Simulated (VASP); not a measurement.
**LiH17O9: single point with PBE+D3(BJ)**

LiH17O9:

```
CELL_PARAMETERS angstrom
6.34629 0.00000 0.00000
0.00000 6.34629 0.00000
0.00000 0.00000 6.34629
ATOMIC_POSITIONS crystal
O 0.51770 0.71116 0.50998
O 0.76330 0.28019 0.56999
O 0.47581 0.82614 0.95037
O 0.32424 0.42630 0.18173
O 0.03303 0.59372 0.74929
O 0.92898 0.04902 0.09221
O 0.78335 0.65731 0.14451
O 0.16083 0.08443 0.45230
O 0.45660 0.20410 0.83874
H 0.38359 0.79253 0.48786
H 0.51466 0.71465 0.67351
H 0.66511 0.24105 0.71145
H 0.73002 0.14969 0.47637
H 0.45493 0.99672 0.90309
H 0.33837 0.77880 0.01990
H 0.25314 0.31837 0.27027
H 0.39971 0.35690 0.06260
H 0.06703 0.71459 0.64967
H 0.95605 0.49482 0.65329
H 0.03107 0.98144 0.00161
H 0.87037 0.91854 0.16206
H 0.66117 0.73537 0.07412
H 0.87623 0.63574 0.02679
H 0.03287 0.11870 0.36645
H 0.10025 0.10805 0.58102
H 0.35906 0.24496 0.72729
Li 0.63692 0.50603 0.35742
```

```json
{
  "Program": "VASP 6.6.1",
  "Task": "single point",
  "Functional": "PBE",
  "Dispersion": "D3(BJ)",
  "Potentials or basis": "VASP PAW PBE potentials, release 64 (O, H, Li_sv)",
  "Cutoff": "650 eV",
  "k mesh": "1 × 1 × 1",
  "Occupations": "fermi-dirac, width 0.05 eV",
  "Spin": "no spin polarisation",
  "Dipole correction": "no",
  "Further INCAR settings": "ALGO = Normal; EDIFF = 1e-06; NBANDS = 56"
}
```

| Property | Result |
| --- | --- |
| Pressure | -2.4 GPa |
| Largest force | 3.887 eV/Å |
| Dispersion energy per atom | -0.041 eV |

Forces on the atoms (eV/Å):
```
O   -1.618  1.338  2.579
O   -1.214 -2.199 -0.472
O   -2.095  0.226  0.413
O    0.340  0.190  0.942
O   -0.037  1.063 -1.727
O   -0.476 -0.458  0.723
O   -0.407  0.305  0.701
O    0.408 -0.446 -3.003
O    0.776 -0.102 -0.140
H    1.138 -0.556 -0.441
H    0.291 -0.022 -1.396
H   -0.192  0.413 -1.046
H    0.446  1.925  1.478
H    0.224 -0.259 -0.021
H    1.852  0.271 -0.864
H    0.633  0.370 -0.698
H   -0.587 -0.538 -0.295
H   -0.349 -1.278  1.125
H    0.247  0.197  0.703
H    0.403  0.284 -0.239
H    0.082  0.514 -0.465
H   -0.441 -0.096 -0.141
H    0.730 -0.690 -0.722
H    1.012 -0.538 -0.639
H   -1.067  0.697  3.672
H    0.084 -0.051  0.229
Li  -0.182 -0.561 -0.256
```

Stress tensor (GPa, compression positive):
```
-2.19 -0.67  0.24
-0.67 -3.01  1.58
 0.24  1.58 -2.01
```

Levels at points of the mesh, in eV from the Fermi level:
| k point | band 34 | band 35 | band 36 | band 37 | band 38 | band 39 | band 40 | band 41 |
| --- | --- | --- | --- | --- | --- | --- | --- | --- |
| (0.00, 0.00, 0.00) | -2.26 | -1.97 | -1.48 | -1.33 | 2.18 | 5.21 | 5.49 | 5.86 |

Run time: 43 s on 1 thread of Intel Xeon 8481C, on a shared host, peak memory 0.36 GiB.

Caveat: the k points lie up to 0.99 Å⁻¹ apart, too coarse for converged energies, forces and pressures; the atoms stand as in a frame of molecular dynamics.
